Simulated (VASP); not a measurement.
Wanted: the native input for a VASP 6.6.1 run.

| Quantity | Value |
| --- | --- |
| Task | single point |
| Functional | PBE |
| Potentials or basis | VASP PAW PBE potentials, release 64 (W_sv, S) |
| Cutoff | 520 eV |
| k mesh | 12 × 12 × 2 |
| Occupations | fermi-dirac, width 0.02 eV |
| Spin | no spin polarisation |
| Dipole correction | no |
| Further INCAR settings | ALGO = Normal; EDIFF = 1e-06; NBANDS = 35 |

The structure of WS2 lies in POSCAR:

```
WS2
1.0
    3.2650446822      0.0000000000      0.0000000000
   -1.6325223411      2.8276116393      0.0000000000
    0.0000000000      0.0000000000     12.8658026690
W S
2 4
Direct
    0.3333333333      0.6666666667      0.2500000000
    0.6666666667      0.3333333333      0.7500000000
    0.6666666667      0.3333333333      0.3692634063
    0.6666666667      0.3333333333      0.1307365937
    0.3333333333      0.6666666667      0.8692634063
    0.3333333333      0.6666666667      0.6307365937
```

This cell differs from its parent crystal: strain +3.0%.

The input as run:

INCAR

```
SYSTEM = WS2
PREC = Accurate
ENCUT = 520
EDIFF = 1E-6
ISMEAR = -1
SIGMA = 0.02
LREAL = .FALSE.
LASPH = .TRUE.
NELM = 80
ALGO = Normal
ISIF = 2
LWAVE = .FALSE.
LCHARG = .TRUE.
GGA = PE
LELF = .TRUE.
LVHAR = .TRUE.
NBANDS = 35
```

KPOINTS

```
Automatic mesh
0
G
  12 12 2
  0 0 0
```

Potentials or basis: VASP PAW PBE potentials, release 64 (W_sv, S).

Launch:

```bash
$ cat potpaw_PBE.64/W_sv/POTCAR potpaw_PBE.64/S/POTCAR > POTCAR
$ mpirun -np 1 vasp_std > vasp.out
```

Results of the run:

```json
{
  "Pressure": "-2.8 GPa",
  "Largest force": "0.160 eV/Å",
  "Band gap on the k mesh": "0.74 eV (least direct gap 1.45 eV)"
}
```

Caveat: the cell differs from its parent crystal (strain +3.0%); the stress differs along the axes, from -5 to 2 GPa; spin-orbit coupling is left out, which moves the levels of the heavy elements; this functional lacks dispersion, which binds layers or chains, so the pressure and a relaxed spacing across them are unreliable.

Run time: 56 s on 1 thread of Intel(R) Xeon(R) 6975P-C (Granite Rapids), with other jobs on the host, peak memory 0.28 GiB.
